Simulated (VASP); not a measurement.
Ni:

```
Ni
1.0
     2.27759    0.00000    0.00000
     0.00000    2.27759    0.00000
     0.00000    0.00000    2.27759
Ni
1
Direct
  0.00000 0.00000 0.00000
```

This isn't the form of Ni at room conditions, which is fcc.

```yaml
Program: VASP 6.6.1
Task: relaxation of cell and atoms
Functional: revPBE
Potentials_or_basis: VASP PAW PBE potentials, release 64 (Ni)
Cutoff: 600 eV
k_mesh: 14 × 14 × 14
Occupations: fermi-dirac, width 0.1 eV
Spin: no spin polarisation
```

At the start: pressure 14.2 GPa; volume 11.81 Å³/atom.

Question: How do energy, volume and symmetry change on relaxing?

Answer: Over 3 steps the energy falls by 43.5 meV/atom and the volume is 12.89 Å³/atom (+9.1 %); space group Pm-3m (No. 221, to 0.1 Å) before and after.

Step by step:
```
step  energy change (eV)  largest force (eV/Å)  pressure (GPa)  volume (Å³)
   1              0.0000                0.0000           14.17        11.81
   2             -0.0249                0.0000           -6.88        13.69
   3             -0.0435                0.0000           -0.02        12.89
```

Final structure:
```
Ni
1.0
     2.34456    0.00000    0.00000
     0.00000    2.34456    0.00000
     0.00000    0.00000    2.34456
Ni
1
Direct
  0.00000 0.00000 0.00000
```

Caveat: the PAW data sets were made with another functional, which shifts forces and pressure a little; the run has no spin polarisation.

Cost: the revPBE cell relaxation behind this took 18 s of wall time on one MPI rank of Intel Xeon Platinum 8488C (Sapphire Rapids). Command: `mpirun -np 1 vasp_std > vasp.out`. The host was shared with other jobs.
